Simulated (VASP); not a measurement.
# Ru (R-3m) in VASP: single point with PBEsol

Aim: the single point of Ru with PBEsol.

Everything below comes from runs of VASP 6.6.1. Logs are shortened: lines on timing, memory, paths and dates and some standing lists are left out, and cuts for length are marked.

## Step 1: The cell of the first run

Symmetry: R-3m, No. 166, trigonal system. Conventional cell: a = 2.665 Å, b = 2.665 Å, c = 39.167 Å, α = 90.00°, β = 90.00°, γ = 120.00°. Within 3.5 Å of Ru (site symmetry 3m) lie 12 Ru at 2.66 Å. Ru (site symmetry 3m) has 12 Ru at 2.66 Å within 3.5 Å. Ru (site symmetry 3m) has 12 Ru at 2.66 Å within 3.5 Å.

## Step 2: Single point, PBEsol

The input, INCAR:

```
PREC = Accurate ; ENCUT = 500
EDIFF = 1E-6 ; ISMEAR = 0
SIGMA = 0.15 ; LREAL = F
LASPH = T ; NELM = 120
ALGO = Normal ; ISIF = 2
LWAVE = F ; LCHARG = T
GGA = PS ; LVHAR = T
NBANDS = 51 ; GGA_COMPAT = F
KPAR = 4
```

The input, KPOINTS:

```
Automatic mesh
0
Gamma
  19 19 4
```

The input, POSCAR:

```
Ru
1.0
    1.8844236800     -1.8844236800      0.0000000000
    1.8844236800      0.0000000000     -1.8844236800
   10.0502596269      6.2814122669      6.2814122669
Ru
6
Direct
    0.6111222222      0.6111222222      0.0833166667
   -0.6111000000     -0.6111000000      0.9166500000
    0.1666777778      0.1666777778      0.2499833333
    0.2777888889      0.2777888889      0.5833166667
   -0.2777666667     -0.2777666667      0.4166500000
   -0.1666555556     -0.1666555556      0.7499833333
```

Potentials or basis: VASP PAW PBE potentials, release 64 (Ru_pv).

On the command line:

```console
$ cat potpaw_PBE.64/Ru_pv/POTCAR > POTCAR
$ mpirun -np 4 vasp_std > vasp.out
```

OUTCAR:

```text
PREC = Accurate
   ENCUT = 500
   EDIFF = 1E-6
   ISMEAR = 0
   LREAL = F
   LASPH = T
   NELM = 120
   ISIF = 2
   GGA = PS

 ion  position               nearest neighbor table
   1  0.611  0.611  0.083-   3 2.66   3 2.66   3 2.66   2 2.66   2 2.66   2 2.66
   2  0.389  0.389  0.917-   6 2.66   1 2.66   1 2.66   1 2.66   6 2.66   6 2.66
   3  0.167  0.167  0.250-   1 2.66   1 2.66   1 2.66   5 2.66   5 2.66   5 2.66
   4  0.278  0.278  0.583-   6 2.66   6 2.66   6 2.66   5 2.66   5 2.66   5 2.66
   5  0.722  0.722  0.417-   4 2.66   3 2.66   3 2.66   3 2.66   4 2.66   4 2.66
   6  0.833  0.833  0.750-   4 2.66   4 2.66   4 2.66   2 2.66   2 2.66   2 2.66

  LATTYP: Found a trigonal (rhomboedric) cell.
 ALAT       =    13.1460219645
 COS(alpha) =     0.9794520548

  Lattice vectors:

 A1 = (   8.1658359469,   8.1658359469,   6.2814122669)
 A2 = (   6.2814122669,   8.1658359469,   8.1658359469)
 A3 = (   8.1658359469,   6.2814122669,   8.1658359469)

Analysis of symmetry for initial positions (statically):
=====================================================================
 Subroutine PRICEL returns:
 Original cell was already a primitive cell.

 Routine SETGRP: Setting up the symmetry group for a
 trigonal (rhombohedral) supercell.

 Subroutine GETGRP returns: Found 12 space group operations
 (whereof  6 operations were pure point group operations)
 out of a pool of 12 trial point group operations.

The static configuration has the point symmetry C_3v.
 The point group associated with its full space group is D_3d.

Analysis of symmetry for dynamics (positions and initial velocities):
=====================================================================
 Subroutine PRICEL returns:
 Original cell was already a primitive cell.

 Routine SETGRP: Setting up the symmetry group for a
 trigonal (rhombohedral) supercell.

 Subroutine GETGRP returns: Found 12 space group operations
 (whereof  6 operations were pure point group operations)
 out of a pool of 12 trial point group operations.

The dynamic configuration has the point symmetry C_3v.
 The point group associated with its full space group is D_3d.

 Subroutine INISYM returns: Found 12 space group operations
 (whereof  6 operations are pure point group operations),
 and found     1 'primitive' translations

----------------------------------------------------------------------------------------

                                     Primitive cell

  volume of cell :      80.3003

  direct lattice vectors                    reciprocal lattice vectors
     1.884423680 -1.884423680  0.000000000     0.147407285 -0.383258940  0.147407285
     1.884423680  0.000000000 -1.884423680     0.147407285  0.147407285 -0.383258940
    10.050259627  6.281412267  6.281412267     0.044222185  0.044222185  0.044222185

  length of vectors
     2.664977526  2.664977526 13.413426061     0.436285721  0.436285721  0.076595072

  position of ions in fractional coordinates (direct lattice)
     0.611122222  0.611122222  0.083316667
     0.388900000  0.388900000  0.916650000
     0.166677778  0.166677778  0.249983333
     0.277788889  0.277788889  0.583316667
     0.722233333  0.722233333  0.416650000
     0.833344444  0.833344444  0.749983333

  ion indices of the primitive-cell ions
   primitive index   ion index
                 1           1
                 2           2
                 3           3
                 4           4
                 5           5
                 6           6

----------------------------------------------------------------------------------------

 KPOINTS: Automatic mesh

Automatic generation of k-mesh.
 Grid dimensions read from file:
 generate k-points for:   19   19    4

 Generating k-lattice:

  Cartesian coordinates                     Fractional coordinates (reciprocal lattice)
     0.007758278 -0.020171523  0.007758278     0.052631579  0.000000000  0.000000000
     0.007758278  0.007758278 -0.020171523     0.000000000  0.052631579  0.000000000
     0.011055546  0.011055546  0.011055546     0.000000000  0.000000000  0.250000000

  Length of vectors
     0.022962406  0.022962406  0.019148768

  Shift w.r.t. Gamma in fractional coordinates (k-lattice)
     0.000000000  0.000000000  0.000000000

 -----------------------------------------------------------------------------
|                                                                             |
|           W    W    AA    RRRRR   N    N  II  N    N   GGGG   !!!           |
|           W    W   A  A   R    R  NN   N  II  NN   N  G    G  !!!           |
|           W    W  A    A  R    R  N N  N  II  N N  N  G       !!!           |
|           W WW W  AAAAAA  RRRRR   N  N N  II  N  N N  G  GGG   !            |
|           WW  WW  A    A  R   R   N   NN  II  N   NN  G    G                |
|           W    W  A    A  R    R  N    N  II  N    N   GGGG   !!!           |
|                                                                             |
|     Your reciprocal lattice and k-lattice belong to different lattice       |
|     classes:                                                                |
|                                                                             |
|        The reciprocal lattice is rhombohedral (trigonal),                   |
|        whereas your k-lattice is base-centered monoclinic.                  |
|                                                                             |
|     Results are often still useful ...                                      |
|                                                                             |
 -----------------------------------------------------------------------------

 WARNING: IBZKPT: internal override: KBLOWUP is changed to .FALSE.
      ... skipping the blow-up phase ...

 Subroutine IBZKPT returns following result:
 ===========================================

 Found    390 irreducible k-points:

 Following reciprocal coordinates:
            Coordinates               Weight
  0.000000  0.000000  0.000000      1.000000
  0.052632  0.000000  0.000000      4.000000
  0.105263  0.000000  0.000000      4.000000
  0.157895  0.000000  0.000000      4.000000
  0.210526  0.000000 -0.000000      4.000000
  0.263158  0.000000  0.000000      4.000000
[... 16 lines left out ...]
 -0.315789  0.052632  0.000000      4.000000
 -0.263158  0.052632 -0.000000      4.000000
 [... further k-points ...]
   k-points           NKPTS =    390   k-points in BZ     NKDIM =    390   number of bands    NBANDS=     51
   number of dos      NEDOS =    301   number of ions     NIONS =      6
   total plane-waves  NPLWV =  39200
   dimension x,y,z NGX =    20 NGY =   20 NGZ =   98
   dimension x,y,z NGXF=    40 NGYF=   40 NGZF=  196
   ions per type =               6
   NGX,Y,Z   is equivalent  to a cutoff of  12.48, 12.48, 12.15 a.u.
   NGXF,Y,Z  is equivalent  to a cutoff of  24.95, 24.95, 24.29 a.u.
 SYSTEM =  unknown system
   PREC   = accura    normal or accurate (medium, high low for compatibility)
   ISTART =      0    job   : 0-new  1-cont  2-samecut
   ICHARG =      2    charge: 1-file 2-atom 10-const
   ISPIN  =      1    spin polarized calculation?
   LNONCOLLINEAR =      F non collinear calculations
   LSORBIT =      F    spin-orbit coupling
   LASPH  =      T    aspherical Exc in radial PAW
   ENCUT  =  500.0 eV  36.75 Ry    6.06 a.u.   4.86  4.86 24.46*2*pi/ulx,y,z
   NELM   =    120;   NELMIN=  2; NELMDL= -5     # of ELM steps
   EDIFF  = 0.1E-05   stopping-criterion for ELM
   LREAL  =      F    real-space projection
   EDIFFG = 0.1E-04   stopping-criterion for IOM
   NSW    =      0    number of steps for IOM
   IBRION =     -1    ionic relax: 0-MD 1-quasi-New 2-CG
   NFREE  =      0    steps in history (QN), initial steepest desc. (CG)
   ISIF   =      2    stress and relaxation
   ISYM   =      2    0-nonsym 1-usesym 2-fastsym
   POTIM  = 0.5000    time-step for ionic-motion
   TEBEG  =    0.0;   TEEND  =   0.0 temperature during run
   PSTRESS=    0.0 pullay stress
   NELECT =      84.0000    total number of electrons
   NUPDOWN=      -1.0000    fix difference up-down
   EMIN   =  10.00;   EMAX   =-10.00  energy-range for DOS
   EFERMI =   0.00;   METHOD = LEGACY
   ISMEAR =     0;   SIGMA  =   0.15  broadening in eV -4-tet -1-fermi 0-gaus
   EFERMI_NEDOS =   21; number of points for ismear=-14 and -15
   IALGO  =     38    algorithm
   IMIX   =      4    mixing-type and parameters
     AMIX     =   0.40;   BMIX     =  1.00
     AMIX_MAG =   1.60;   BMIX_MAG =  1.00
  volume/ion in A,a.u.               =      13.38        90.32
  Fermi-wavevector in a.u.,A,eV,Ry     =   1.661865  3.140469 37.576486  2.761794
  Thomas-Fermi vector in A             =   2.748854
   LORBIT       =      0    0 simple, 1 ext, 2 COOP (PROOUT), +10 PAW based schemes
   GGA     = PS    functional components
   LHFCALC =     F    Hartree Fock is set to
   AEXX    =    0.0000 exact exchange contribution
   IVDW    =     0    specifies the selected vdW correction
   LEPSILON=     F    determine dielectric tensor
   LRPA    =     F    only Hartree local field effects (RPA)
 non-spin polarized calculation
 Gauss-broadening in eV      SIGMA  =   0.15
  energy-cutoff  :      500.00
  volume of cell :       80.30
 maximum number of plane-waves:      2070
   NGX =  9   NGY =  9   NGZ = 49

 number of electron      84.0000000 magnetization

 Free energy of the ion-electron system (eV)
  ---------------------------------------------------
  ext. energy  EPLUGINS =         0.00000000
  ---------------------------------------------------
  free energy    TOTEN  =       -60.53344487 eV

  energy without entropy =      -60.47095094  energy(sigma->0) =      -60.50219790

 E-fermi :  12.9367     XC(G=0): -14.3693

 val. band max:       12.9366846928   @ k =  -0.1053   0.0526   0.2500
 cond. band min:      12.9400064155   @ k =   0.2632   0.2632   0.5000
 fundamental gap:      0.0033217227
 Fermi energy:        12.9367157541

 k-point     1 :       0.0000    0.0000    0.0000
  band No.  band energies     occupation
      1     -30.6414      2.00000
      2     -30.3592      2.00000
      3     -30.3531      2.00000
      4     -29.8075      2.00000
      5     -29.7902      2.00000
      6     -29.6885      2.00000
[... 43 lines left out ...]
     50      13.8599      0.00000
     51      13.8706      0.00000

 k-point     2 :       0.0526    0.0000    0.0000
  band No.  band energies     occupation
      1     -30.6314      2.00000
      2     -30.3690      2.00000
      3     -30.3347      2.00000
      4     -29.8272      2.00000
      5     -29.7893      2.00000
      6     -29.7109      2.00000
[... 43 lines left out ...]
     50      13.9086      0.00000
     51      13.9652      0.00000

 k-point     3 :       0.1053    0.0000    0.0000
  band No.  band energies     occupation
      1     -30.6021      2.00000
      2     -30.3733      2.00000
      3     -30.3079      2.00000
      4     -29.8718      2.00000
      5     -29.8153      2.00000
      6     -29.7736      2.00000
[... 43 lines left out ...]
     50      14.1189      0.00000
     51      14.5159      0.00000
[... 1027 lines left out ...]
 k-point    23 :      -0.3158    0.0526    0.0000
  band No.  band energies     occupation
      1     -30.4691      2.00000
      2     -30.4562      2.00000
      3     -30.3689      2.00000
      4     -30.3304      2.00000
      5     -30.2741      2.00000
      6     -30.2434      2.00000
[... 43 lines left out ...]
     50      14.5670      0.00000
     51      14.7544      0.00000

 k-point    24 :      -0.2632    0.0526   -0.0000
  band No.  band energies     occupation
      1     -30.4203      2.00000
      2     -30.3986      2.00000
      3     -30.3138      2.00000
      4     -30.2474      2.00000
      5     -30.2147      2.00000
      6     -30.1485      2.00000
[... 43 lines left out ...]
     50      14.4597      0.00000
     51      14.5765      0.00000

 [... further k-points ...]

------------------------ aborting loop because EDIFF is reached ----------------------------------------

  FORCE on cell =-STRESS in cart. coord.  units (eV):
  Direction    XX          YY          ZZ          XY          YZ          ZX
  --------------------------------------------------------------------------------------
  -------------------------------------------------------------------------------------
  Total       -0.2653074     -0.2653074     -0.2653074     -1.0956172     -1.0956172     -1.0956172
  in kB       -5.2935016     -5.2935016     -5.2935016    -21.8601181    -21.8601181    -21.8601181
  external PRESSURE =      -5.2935016 kB  Pullay stress =       0.0000000 kB

 VOLUME and BASIS-vectors are now :
 -----------------------------------------------------------------------------
  energy-cutoff  :      500.00
  volume of cell :       80.30
      direct lattice vectors                 reciprocal lattice vectors
     1.884423680 -1.884423680  0.000000000     0.147407285 -0.383258940  0.147407285
     1.884423680  0.000000000 -1.884423680     0.147407285  0.147407285 -0.383258940
    10.050259627  6.281412267  6.281412267     0.044222185  0.044222185  0.044222185

 POSITION                                       TOTAL-FORCE (eV/Angst)
 -----------------------------------------------------------------------------------
      3.14058     -0.62827     -0.62827        -0.265630     -0.265630     -0.265630
     10.67828      5.02500      5.02500         0.265630      0.265630      0.265630
      3.14058      1.25616      1.25616        -0.214962     -0.214962     -0.214962
      6.90943      3.14058      3.14058        -0.086305     -0.086305     -0.086305
      6.90943      1.25616      1.25616         0.086305      0.086305      0.086305
     10.67828      3.14058      3.14058         0.214962      0.214962      0.214962
 -----------------------------------------------------------------------------------
    total drift:                                0.000000      0.000001      0.000001

  FREE ENERGIE OF THE ION-ELECTRON SYSTEM (eV)
  ---------------------------------------------------
  free  energy   TOTEN  =       -60.5334448707 eV

  energy  without entropy=      -60.4709509388  energy(sigma->0) =      -60.50219790
```

It took 7.4 min on 4 MPI ranks of Intel Xeon Platinum 8259CL at 2.50GHz (Skylake/Cascade Lake), shared host; peak memory 0.95 GiB.

What came out:

* Free energy: -60.5334 eV
* Pressure: -0.5 GPa
* Largest force: 0.460 eV/Å
* Band gap on the k mesh: zero (bands 42 and 43 overlap by 2.99 eV)

Forces on the atoms (eV/Å):
```
Ru  -0.266 -0.266 -0.266
Ru   0.266  0.266  0.266
Ru  -0.215 -0.215 -0.215
Ru  -0.086 -0.086 -0.086
Ru   0.086  0.086  0.086
Ru   0.215  0.215  0.215
```

Stress tensor (GPa, compression positive):
```
-0.53 -2.19 -2.19
-2.19 -0.53 -2.19
-2.19 -2.19 -0.53
```

Caveat: the PAW data sets were made with another functional, which shifts forces and pressure a little.
